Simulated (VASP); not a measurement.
Set up this calculation in VASP 6.6.1, as the native input.

- Task: single point
- Functional: PBEsol
- Potentials or basis: VASP PAW PBE potentials, release 64 (W_sv, S)
- Cutoff: 520 eV
- k mesh: 12 × 12 × 1
- Occupations: tetrahedron
- Spin: no spin polarisation
- Dipole correction: no
- Further INCAR settings: ALGO = Normal; EDIFF = 1e-06; NBANDS = 49

The structure of WS2 lies in POSCAR:

```
WS2
1.0
    3.1829541699      0.0000000000      0.0000000000
   -1.5914770850      2.7565191702      0.0000000000
    0.0000000000      0.0000000000     28.5322178600
W S
3 6
Direct
    0.6666666667      0.3333333333      0.6592864300
    0.3333333333      0.6666666667      0.8855337800
    0.3333333333      0.6666666667      0.4343616800
    0.6666666667      0.3333333333      0.9401857300
    0.6666666667      0.3333333333      0.4890304200
    0.3333333333      0.6666666667      0.7139522100
    0.6666666667      0.3333333333      0.8308482800
    0.6666666667      0.3333333333      0.3797102500
    0.3333333333      0.6666666667      0.6046252100
```

The input as run:

INCAR

```
  PREC = Accurate
  ENCUT = 520
  EDIFF = 1E-6
  ISMEAR = -5
  SIGMA = 0.1
  LREAL = False
  LASPH = True
  NELM = 80
  ALGO = Normal
  ISIF = 2
  LWAVE = False
  LCHARG = False
  GGA = PS
  NBANDS = 49
```

KPOINTS

```
Automatic mesh
0
Gamma
  12 12 1
```

Potentials or basis: VASP PAW PBE potentials, release 64 (W_sv, S).

Run with:

```sh
$ cat potpaw_PBE.64/W_sv/POTCAR potpaw_PBE.64/S/POTCAR > POTCAR
$ mpirun -np 1 vasp_std > vasp.out
```

Results of the run:

The largest force is 0.100 eV/Å and the band gap on the k mesh is 1.34 eV (least direct gap 1.75 eV).

Caveat: there is no dipole correction, which matters where the two faces differ; the PAW data sets were made with another functional, which shifts forces and pressure a little; spin-orbit coupling is left out, which moves the levels of the heavy elements.

Wall time 12 min on 1 thread of Intel Xeon 8259CL, on a shared host, peak memory 0.45 GiB.
